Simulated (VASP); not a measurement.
A run of VASP 6.6.1:

The input INCAR:

```
SYSTEM = HfSi3O2
ALGO     = Normal         ! electronic algorithm
EDIFF    = 1E-6           ! SCF threshold, eV
ENCUT    = 600            ! plane-wave cutoff, eV
GGA      = PE             ! functional
GGA_COMPAT= .False.      
ISIF     = 2              ! what is computed and relaxed
ISMEAR   = 0              ! smearing method
LASPH    = .True.         ! aspherical terms in the spheres
LCHARG   = .False.        ! write CHGCAR
LREAL    = .False.        ! projectors in reciprocal space
LWAVE    = .False.        ! write WAVECAR
NBANDS   = 26             ! bands
NELM     = 120            ! most SCF steps
PREC     = Accurate       ! precision mode
SIGMA    = 0.2            ! smearing width, eV
```

The input KPOINTS:

```
k-points
0
Gamma
  5 5 2
  0 0 0
```

Contents of POSCAR:

```
HfSi3O2
1.0
    4.3193621932      0.0000000032      0.0000000000
   -2.1596810994      3.7406773859      0.0000000000
    0.0000000000      0.0000000000      7.4394419914
Hf Si O
1 3 2
Direct
    0.0000000000      0.0000000000      0.0000000000
    0.3333333333      0.6666666667      0.5000000000
    0.6666666667      0.3333333333      0.5000000000
    0.0000000000      0.0000000000      0.5000000000
    0.0000000000      0.0000000000      0.7396845917
    0.0000000000      0.0000000000      0.2603154083
```

Potentials or basis: VASP PAW PBE potentials, release 64 (Hf_pv, Si, O).

Run with:

```console
$ cat potpaw_PBE.64/Hf_pv/POTCAR potpaw_PBE.64/Si/POTCAR potpaw_PBE.64/O/POTCAR > POTCAR
$ mpirun -np 1 vasp_std > vasp.out
```

Hardware: 1 thread of Intel Xeon 8481C, on a shared host.

Question: Estimate the wall time of this run.

Answer: Wall time 36 s on 1 thread of Intel Xeon 8481C, with other jobs on the host, peak memory 0.27 GiB. Counts: scf iterations 17, k points 10.
